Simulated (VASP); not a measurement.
# Co (Fd-3m) in VASP: a series of runs

Runs on Co. Level: BLYP. Tasks: single point, relaxation of cell and atoms.

Program: VASP 6.6.1. These are calculated values, not measurements. Logs are shortened: lines on timing, memory, paths and dates and some standing lists are left out, and cuts for length are marked.

### Step 1. The cell of the first run

Symmetry: Fd-3m, No. 227, cubic system. Conventional cell: a = 4.794 Å, b = 4.794 Å, c = 4.794 Å, α = 90.00°, β = 90.00°, γ = 90.00°. Within 2.7 Å of Co (site symmetry -43m) lie 4 Co at 2.08 Å.

This isn't the form of Co at room conditions, which is hcp.

### Step 2. Single point, BLYP (13.77 Å³/atom)

File INCAR:

```
SYSTEM = Co
AGGAC = 1.0 ; AGGAX = 1.0
ALDAC = 0.0 ; ALDAX = 1.0
ALGO = Normal ; EDIFF = 1E-6
ENCUT = 690 ; GGA = B5
GGA_COMPAT = .False. ; ISIF = 2
ISMEAR = -1 ; LASPH = .True.
LCHARG = .False. ; LREAL = .False.
LWAVE = .False. ; NBANDS = 24
NELM = 120 ; PREC = Accurate
SIGMA = 0.1
```

File KPOINTS:

```
k-points
0
Gamma
  12 12 12
  0 0 0
```

File POSCAR:

```
Co
1.0
    0.0000000000      2.3970960353      2.3970960353
    2.3970960353      0.0000000000      2.3970960353
    2.3970960353      2.3970960353      0.0000000000
Co
2
Direct
    0.1250000000      0.1250000000      0.1250000000
    0.8750000000      0.8750000000      0.8750000000
```

Potentials or basis: VASP PAW PBE potentials, release 64 (Co_sv).

Launch:

```bash
> cat potpaw_PBE.64/Co_sv/POTCAR > POTCAR
> mpirun -np 1 vasp_std > vasp.out
```

OUTCAR:

```text
SYSTEM = Co
   EDIFF = 1E-6
   ENCUT = 690
   GGA = B5
   ISIF = 2
   ISMEAR = -1
   LASPH = .True.
   LREAL = .False.
   NELM = 120
   PREC = Accurate

 ion  position               nearest neighbor table
   1  0.125  0.125  0.125-   2 2.08   2 2.08   2 2.08   2 2.08
   2  0.875  0.875  0.875-   1 2.08   1 2.08   1 2.08   1 2.08

  LATTYP: Found a face centered cubic cell.
 ALAT       =     4.7941920706

  Lattice vectors:

 A1 = (   0.0000000000,   2.3970960353,   2.3970960353)
 A2 = (   2.3970960353,   0.0000000000,   2.3970960353)
 A3 = (   2.3970960353,   2.3970960353,   0.0000000000)

Analysis of symmetry for initial positions (statically):
=====================================================================
 Subroutine PRICEL returns:
 Original cell was already a primitive cell.

 Routine SETGRP: Setting up the symmetry group for a
 face centered cubic supercell.

 Subroutine GETGRP returns: Found 48 space group operations
 (whereof 12 operations were pure point group operations)
 out of a pool of 48 trial point group operations.

The static configuration has the point symmetry D_3d.
 The point group associated with its full space group is O_h .

Analysis of symmetry for dynamics (positions and initial velocities):
=====================================================================
 Subroutine PRICEL returns:
 Original cell was already a primitive cell.

 Routine SETGRP: Setting up the symmetry group for a
 face centered cubic supercell.

 Subroutine GETGRP returns: Found 48 space group operations
 (whereof 12 operations were pure point group operations)
 out of a pool of 48 trial point group operations.

The dynamic configuration has the point symmetry D_3d.
 The point group associated with its full space group is O_h .

 Subroutine INISYM returns: Found 48 space group operations
 (whereof 12 operations are pure point group operations),
 and found     1 'primitive' translations

----------------------------------------------------------------------------------------

                                     Primitive cell

  volume of cell :      27.5478

  direct lattice vectors                    reciprocal lattice vectors
     0.000000000  2.397096035  2.397096035    -0.208585719  0.208585719  0.208585719
     2.397096035  0.000000000  2.397096035     0.208585719 -0.208585719  0.208585719
     2.397096035  2.397096035  0.000000000     0.208585719  0.208585719 -0.208585719

  length of vectors
     3.390005723  3.390005723  3.390005723     0.361281063  0.361281063  0.361281063

  position of ions in fractional coordinates (direct lattice)
     0.125000000  0.125000000  0.125000000
     0.875000000  0.875000000  0.875000000

  ion indices of the primitive-cell ions
   primitive index   ion index
                 1           1
                 2           2

----------------------------------------------------------------------------------------

 KPOINTS: k-points

Automatic generation of k-mesh.
 Grid dimensions read from file:
 generate k-points for:   12   12   12

 Generating k-lattice:

  Cartesian coordinates                     Fractional coordinates (reciprocal lattice)
    -0.017382143  0.017382143  0.017382143     0.083333333  0.000000000  0.000000000
     0.017382143 -0.017382143  0.017382143     0.000000000  0.083333333  0.000000000
     0.017382143  0.017382143 -0.017382143     0.000000000  0.000000000  0.083333333

  Length of vectors
     0.030106755  0.030106755  0.030106755

  Shift w.r.t. Gamma in fractional coordinates (k-lattice)
     0.000000000  0.000000000  0.000000000

 Subroutine IBZKPT returns following result:
 ===========================================

 Found     72 irreducible k-points:

 Following reciprocal coordinates:
            Coordinates               Weight
  0.000000  0.000000  0.000000      1.000000
  0.083333  0.000000  0.000000      8.000000
  0.166667  0.000000  0.000000      8.000000
  0.250000  0.000000  0.000000      8.000000
  0.333333  0.000000  0.000000      8.000000
  0.416667  0.000000  0.000000      8.000000
[... 16 lines left out ...]
  0.500000  0.166667  0.000000     24.000000
 -0.416667  0.166667  0.000000     24.000000
 [... further k-points ...]
   k-points           NKPTS =     72   k-points in BZ     NKDIM =     72   number of bands    NBANDS=     24
   number of dos      NEDOS =    301   number of ions     NIONS =      2
   total plane-waves  NPLWV =  27000
   dimension x,y,z NGX =    30 NGY =   30 NGZ =   30
   dimension x,y,z NGXF=    60 NGYF=   60 NGZF=   60
   ions per type =               2
   NGX,Y,Z   is equivalent  to a cutoff of  14.71, 14.71, 14.71 a.u.
   NGXF,Y,Z  is equivalent  to a cutoff of  29.42, 29.42, 29.42 a.u.
 SYSTEM =  Co
   PREC   = accura    normal or accurate (medium, high low for compatibility)
   ISTART =      0    job   : 0-new  1-cont  2-samecut
   ICHARG =      2    charge: 1-file 2-atom 10-const
   ISPIN  =      1    spin polarized calculation?
   LNONCOLLINEAR =      F non collinear calculations
   LSORBIT =      F    spin-orbit coupling
   LASPH  =      T    aspherical Exc in radial PAW
   ENCUT  =  690.0 eV  50.71 Ry    7.12 a.u.   7.26  7.26  7.26*2*pi/ulx,y,z
   NELM   =    120;   NELMIN=  2; NELMDL= -5     # of ELM steps
   EDIFF  = 0.1E-05   stopping-criterion for ELM
   LREAL  =      F    real-space projection
   EDIFFG = 0.1E-04   stopping-criterion for IOM
   NSW    =      0    number of steps for IOM
   IBRION =     -1    ionic relax: 0-MD 1-quasi-New 2-CG
   NFREE  =      0    steps in history (QN), initial steepest desc. (CG)
   ISIF   =      2    stress and relaxation
   ISYM   =      2    0-nonsym 1-usesym 2-fastsym
   POTIM  = 0.5000    time-step for ionic-motion
   TEBEG  =    0.0;   TEEND  =   0.0 temperature during run
   PSTRESS=    0.0 pullay stress
   NELECT =      34.0000    total number of electrons
   NUPDOWN=      -1.0000    fix difference up-down
   EMIN   =  10.00;   EMAX   =-10.00  energy-range for DOS
   EFERMI =   0.00;   METHOD = LEGACY
   ISMEAR =    -1;   SIGMA  =   0.10  broadening in eV -4-tet -1-fermi 0-gaus
   EFERMI_NEDOS =   21; number of points for ismear=-14 and -15
   IALGO  =     38    algorithm
   IMIX   =      4    mixing-type and parameters
     AMIX     =   0.40;   BMIX     =  1.00
     AMIX_MAG =   1.60;   BMIX_MAG =  1.00
  volume/ion in A,a.u.               =      13.77        92.95
  Fermi-wavevector in a.u.,A,eV,Ry     =   1.756059  3.318470 41.956861  3.083742
  Thomas-Fermi vector in A             =   2.825683
   LORBIT       =      0    0 simple, 1 ext, 2 COOP (PROOUT), +10 PAW based schemes
   GGA     = B5    functional components
   LHFCALC =     F    Hartree Fock is set to
   AEXX    =    0.0000 exact exchange contribution
   IVDW    =     0    specifies the selected vdW correction
   LEPSILON=     F    determine dielectric tensor
   LRPA    =     F    only Hartree local field effects (RPA)
 non-spin polarized calculation
  energy-cutoff  :      690.00
  volume of cell :       27.55
 maximum number of plane-waves:      1158
 NGX is ok and might be reduce to    30
   NGX = 15   NGY = 15   NGZ = 15

 number of electron      34.0000022 magnetization

 Free energy of the ion-electron system (eV)
  ---------------------------------------------------
  ext. energy  EPLUGINS =         0.00000000
  ---------------------------------------------------
  free energy    TOTEN  =       -10.06192483 eV

  energy without entropy =       -9.93445184  energy(sigma->0) =       -9.99818833

 E-fermi :   9.0891     XC(G=0): -11.5241

 val. band max:        9.0749080511   @ k =   0.3333   0.1667   0.0833
 cond. band min:       9.0947643710   @ k =   0.5000   0.2500   0.0000
 fundamental gap:      0.0198563198
 Fermi energy:         9.0890999238

 k-point     1 :       0.0000    0.0000    0.0000
  band No.  band energies     occupation
      1     -85.9385      2.00000
      2     -85.6164      2.00000
      3     -49.5840      2.00000
      4     -49.5840      2.00000
      5     -49.5840      2.00000
      6     -49.0804      2.00000
[... 16 lines left out ...]
     23      23.3849      0.00000
     24      23.3849      0.00000

 k-point     2 :       0.0833    0.0000    0.0000
  band No.  band energies     occupation
      1     -85.9344      2.00000
      2     -85.6205      2.00000
      3     -49.5881      2.00000
      4     -49.5881      2.00000
      5     -49.5835      2.00000
      6     -49.0817      2.00000
[... 16 lines left out ...]
     23      24.3026      0.00000
     24      24.5274      0.00000

 k-point     3 :       0.1667    0.0000    0.0000
  band No.  band energies     occupation
      1     -85.9227      2.00000
      2     -85.6324      2.00000
      3     -49.5991      2.00000
      4     -49.5991      2.00000
      5     -49.5815      2.00000
      6     -49.0855      2.00000
[... 16 lines left out ...]
     23      23.7860      0.00000
     24      25.5540      0.00000

 k-point     4 :       0.2500    0.0000    0.0000
  band No.  band energies     occupation
      1     -85.9049      2.00000
      2     -85.6504      2.00000
      3     -49.6132      2.00000
      4     -49.6132      2.00000
      5     -49.5784      2.00000
      6     -49.0904      2.00000
[... 16 lines left out ...]
     23      23.1977      0.00000
     24      24.8717      0.00000

 k-point     5 :       0.3333    0.0000    0.0000
  band No.  band energies     occupation
      1     -85.8842      2.00000
      2     -85.6713      2.00000
      3     -49.6266      2.00000
      4     -49.6266      2.00000
      5     -49.5759      2.00000
      6     -49.0956      2.00000
[... 16 lines left out ...]
     23      22.7408      0.00000
     24      24.1373      0.00000

 k-point     6 :       0.4167    0.0000    0.0000
  band No.  band energies     occupation
      1     -85.8660      2.00000
      2     -85.6896      2.00000
      3     -49.6361      2.00000
      4     -49.6361      2.00000
      5     -49.5740      2.00000
      6     -49.0993      2.00000
[... 16 lines left out ...]
     23      22.4612      0.00000
     24      23.6793      0.00000
[... 379 lines left out ...]
 k-point    21 :       0.3333    0.1667    0.0000
  band No.  band energies     occupation
      1     -85.8842      2.00000
      2     -85.6713      2.00000
      3     -49.6477      2.00000
      4     -49.6432      2.00000
      5     -49.5222      2.00000
      6     -49.1471      2.00000
[... 16 lines left out ...]
     23      21.1924      0.00000
     24      23.9332      0.00000

 k-point    22 :       0.4167    0.1667    0.0000
  band No.  band energies     occupation
      1     -85.8635      2.00000
      2     -85.6921      2.00000
      3     -49.6640      2.00000
      4     -49.6517      2.00000
      5     -49.5106      2.00000
      6     -49.1594      2.00000
[... 16 lines left out ...]
     23      21.0676      0.00000
     24      25.6218      0.00000

 k-point    23 :       0.5000    0.1667    0.0000
  band No.  band energies     occupation
      1     -85.8476      2.00000
      2     -85.7082      2.00000
      3     -49.6759      2.00000
      4     -49.6541      2.00000
      5     -49.5045      2.00000
      6     -49.1659      2.00000
[... 16 lines left out ...]
     23      21.1104      0.00000
     24      25.9715      0.00000

 k-point    24 :      -0.4167    0.1667    0.0000
  band No.  band energies     occupation
      1     -85.8453      2.00000
      2     -85.7105      2.00000
      3     -49.6805      2.00000
      4     -49.6496      2.00000
      5     -49.5068      2.00000
      6     -49.1636      2.00000
[... 16 lines left out ...]
     23      21.3222      0.00000
     24      25.4526      0.00000

 [... further k-points ...]
[... 5 lines left out ...]
  --------------------------------------------------------------------------------------
  -------------------------------------------------------------------------------------
  Total        3.2591405      3.2591405      3.2591405     -0.0000000     -0.0000000      0.0000000
  in kB      189.5515644    189.5515644    189.5515644     -0.0000000     -0.0000000      0.0000000
  external PRESSURE =     189.5515644 kB  Pullay stress =       0.0000000 kB

 VOLUME and BASIS-vectors are now :
 -----------------------------------------------------------------------------
  energy-cutoff  :      690.00
  volume of cell :       27.55
      direct lattice vectors                 reciprocal lattice vectors
     0.000000000  2.397096035  2.397096035    -0.208585719  0.208585719  0.208585719
     2.397096035  0.000000000  2.397096035     0.208585719 -0.208585719  0.208585719
     2.397096035  2.397096035  0.000000000     0.208585719  0.208585719 -0.208585719

 POSITION                                       TOTAL-FORCE (eV/Angst)
 -----------------------------------------------------------------------------------
      0.59927      0.59927      0.59927        -0.000000     -0.000000     -0.000000
      4.19492      4.19492      4.19492         0.000000      0.000000      0.000000
 -----------------------------------------------------------------------------------
    total drift:                               -0.000000      0.000000      0.000000

  FREE ENERGIE OF THE ION-ELECTRON SYSTEM (eV)
  ---------------------------------------------------
  free  energy   TOTEN  =       -10.0619248329 eV

  energy  without entropy=       -9.9344518353  energy(sigma->0) =       -9.99818833
```

Wall time 49 s (1 thread of AMD EPYC 9R45 (Zen 5), shared host); peak memory 0.17 GiB.

Results:

```yaml
Free_energy: -10.0619 eV
Pressure: 19.0 GPa
Band_gap_on_the_k_mesh: zero (bands 17 and 18 overlap by 0.84 eV)
```

Levels at points of the mesh, in eV from the Fermi level:
```csv
k point,band 13,band 14,band 15,band 16,band 17,band 18,band 19,band 20,band 21,band 22
"(0.00, 0.00, 0.00)",-3.14,-3.14,-1.17,-1.17,-1.17,0.32,0.32,14.13,14.13,14.14
"(0.50, 0.00, 0.00)",-3.17,-3.17,-1.51,-0.66,-0.66,0.10,0.10,1.64,10.34,10.34
"(0.50, 0.50, 0.00)",-2.10,-2.10,-1.50,-1.50,0.29,0.29,2.06,2.06,5.16,5.16
```

Caveat: the cell stands under pressure; the PAW data sets were made with another functional, which shifts forces and pressure a little; the run has no spin polarisation. Spin polarisation is off, so any magnetic state and its effect on volume and gap are missing.

### Step 3. Relaxation of cell and atoms, BLYP, collinear spin, ferromagnetic start

This run uses another cell than the first one, of 14.95 Å³/atom.

File INCAR:

```
AGGAC = 1.0 ; AGGAX = 1.0
ALDAC = 0.0 ; ALDAX = 1.0
ALGO = Normal ; EDIFF = 1E-7
EDIFFG = -0.01 ; ENCUT = 690
GGA = B5 ; GGA_COMPAT = False
IBRION = 2 ; ISIF = 3
ISMEAR = -1 ; ISPIN = 2
LASPH = True ; LCHARG = False
LMAXMIX = 4 ; LORBIT = 11
LREAL = False ; LWAVE = False
MAGMOM = 1.7 1.7 ; NELM = 200
NELMIN = 4 ; NSW = 80
PREC = Accurate ; SIGMA = 0.05
```

File KPOINTS:

```
k-points
0
Gamma
  11 11 11
```

File POSCAR:

```
Co
1.0
    0.0000000000      2.4634331982      2.4634331982
    2.4634331982      0.0000000000      2.4634331982
    2.4634331982      2.4634331982      0.0000000000
Co
2
Direct
    0.1250000000      0.1250000000      0.1250000000
    0.8750000000      0.8750000000      0.8750000000
```

Potentials or basis: VASP PAW PBE potentials, release 64 (Co_sv).

Launch:

```bash
> cat potpaw_PBE.64/Co_sv/POTCAR > POTCAR
> mpirun -np 1 vasp_std > vasp.out
```

Run time: 4.5 min. Hardware: 1 thread of Intel Xeon 6975P-C (Granite Rapids), shared host; peak memory 0.24 GiB.

Results (log left out):

| Quantity | Value |
| --- | --- |
| Free energy | -10.3537 eV |
| Relaxed volume | 16.88 Å³/atom |
| Relaxed cell | a = 3.628 Å, b = 3.628 Å, c = 3.628 Å, α = 60.00°, β = 60.00°, γ = 60.00° |
| Space group after relaxing (to 0.1 Å) | Fd-3m (No. 227) |
| Energy gained by relaxing | 87.2 meV/atom |
| Ionic steps | 4 |
| Pressure after relaxing | 0.1 GPa |
| Net moment | 3.40 μB per cell |
| Site moments | Co +1.71 μB |
| Valence electrons inside the program's atomic spheres | Co 15.13 |

The path:
```
step  energy change (eV)  largest force (eV/Å)  pressure (GPa)  volume (Å³)
   1              0.0000                0.0000           12.11        29.90
   2             -0.1608                0.0000           -3.35        35.06
   3             -0.1737                0.0000           -0.87        34.09
   4             -0.1745                0.0000            0.07        33.76
```

Final structure:
```cif
data_structure
_symmetry_space_group_name_H-M 'P 1'
_symmetry_Int_Tables_number 1
_cell_length_a 3.6278
_cell_length_b 3.6278
_cell_length_c 3.6278
_cell_angle_alpha 60.000
_cell_angle_beta 60.000
_cell_angle_gamma 60.000
_cell_volume 33.76
loop_
_atom_site_label
_atom_site_type_symbol
_atom_site_fract_x
_atom_site_fract_y
_atom_site_fract_z
_atom_site_occupancy
Co1 Co 0.12500 0.12500 0.12500 1
Co2 Co 0.87500 0.87500 0.87500 1
```

Levels at points of the mesh, in eV from the Fermi level:
Spin up:
```csv
k point,band 17,band 18,band 19,band 20,band 21,band 22
"(0.00, 0.00, 0.00)",-1.56,-0.64,-0.64,11.91,11.91,11.91
```
Spin down:
```tsv
k point	band 11	band 12	band 13	band 14	band 15	band 16	band 17	band 18	band 19	band 20
(0.00, 0.00, 0.00)	-1.65	-1.65	-1.64	-1.64	0.01	0.01	0.01	1.37	1.37	12.38
```

Caveat: the PAW data sets were made with another functional, which shifts forces and pressure a little.

The gap in the log of VASP goes by the Fermi energy; the results here count the filled bands.